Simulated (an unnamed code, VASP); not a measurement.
**Ba3Hg: VASP beside the unnamed code**

The input INCAR:

```
SYSTEM = Ba3Hg
PREC = Accurate ; ENCUT = 600
EDIFF = 1E-6 ; ISMEAR = 0
SIGMA = 0.1 ; LREAL = .False.
LASPH = .True. ; NELM = 60
ALGO = Fast ; ISIF = 3
LWAVE = .False. ; LCHARG = .False.
GGA = PE ; IBRION = 2
NSW = 90 ; EDIFFG = -0.04
```

The input KPOINTS:

```
Automatic mesh
0
Gamma
  6 6 6
  0 0 0
```

File POSCAR:

```
Ba3Hg
1.0
   -2.4941777769      2.4941777769      5.5714100989
    2.4941777769     -2.4941777769      5.5714100989
    2.4941777769      2.4941777769     -5.5714100989
Ba Hg
3 1
Direct
    0.5000000000      0.5000000000      0.0000000000
    0.2500000000      0.7500000000      0.5000000000
    0.7500000000      0.2500000000      0.5000000000
    0.0000000000      0.0000000000      0.0000000000
```

Input for the unnamed code:

```yaml
crystal:
  lattice:
    - [-2.4941777769, 2.4941777769, 5.5714100989]
    - [2.4941777769, -2.4941777769, 5.5714100989]
    - [2.4941777769, 2.4941777769, -5.5714100989]
  atoms:
    - { symbol: Ba, position: [0.5, 0.5, 0.0] }
    - { symbol: Ba, position: [0.25, 0.75, 0.5] }
    - { symbol: Ba, position: [0.75, 0.25, 0.5] }
    - { symbol: Hg, position: [0.0, 0.0, 0.0] }
basis:
  ecutwfc: 420
kpoints:
  mp_grid: { grid: [6, 6, 6] }
hamiltonian:
  xc: pbe
scf:
  occupations: { method: gaussian, width: 0.1 }
  lower_state_search: "off"
output:
  forces: true
  stress: true
  eigenvalues: true
relax:
  adjacent_minimum: "off"
  f_tol: 0.04
  max_steps: 70
  cell: { stress_tol: 0.4 }
```

Alike in both runs: task relaxation of cell and atoms; functional PBE; k mesh 6 × 6 × 6; occupations gaussian, width 0.1 eV; no spin polarisation.

|  | VASP | unnamed code |
| --- | --- | --- |
| version | VASP 6.6.1 | unnamed code |
| potentials or method | VASP PAW PBE potentials, release 64 (Ba_sv, Hg), cutoff 600 eV | scalar-relativistic, plane waves, PAW |
| valence electrons in the cell | 42 | 50 |

The unnamed code gave:

| Property | Result |
| --- | --- |
| gap on the k mesh at the Fermi level, each at its own relaxed structure (eV) | none |
| relaxed volume (Å³/atom) | 45.65 |
| relaxed cell length with the largest relative difference (Å) | 7.215 |

What did VASP give for the same quantities?

gap on the k mesh at the Fermi level, each at its own relaxed structure (eV): none; relaxed volume (Å³/atom): 47.32; relaxed cell length with the largest relative difference (Å): 7.328.

A gap of «none» marks a metal or a gap that the smearing closes. VASP's potentials hold 42 valence electrons a cell and the unnamed code's 50, so a difference there can come from the potentials and not from the codes.

Neither program's run includes spin-orbit coupling. Noted on VASP's run: the volume moved by over 15 %.

Time and hardware:

|  | VASP | unnamed code |
| --- | --- | --- |
| wall time | not given | 57 s |
| run on | 1 core | 1 thread |
| processor | Intel Xeon Platinum 8259CL (Skylake/Cascade Lake) | Arm Neoverse V1 |
| launch command | `mpirun -np 1 vasp_std > vasp.out` | `dft run input.yaml --threads 1 --pin off --max-ram 2560MiB --backend cpu --events-out ev --progress --plain --runs-dir out` |

Each run was timed once on a host shared with other jobs, which can slow it. The unnamed code's time covers its whole relaxation, of 5 steps. The unnamed code was a development build. These times show the scale of the cost.
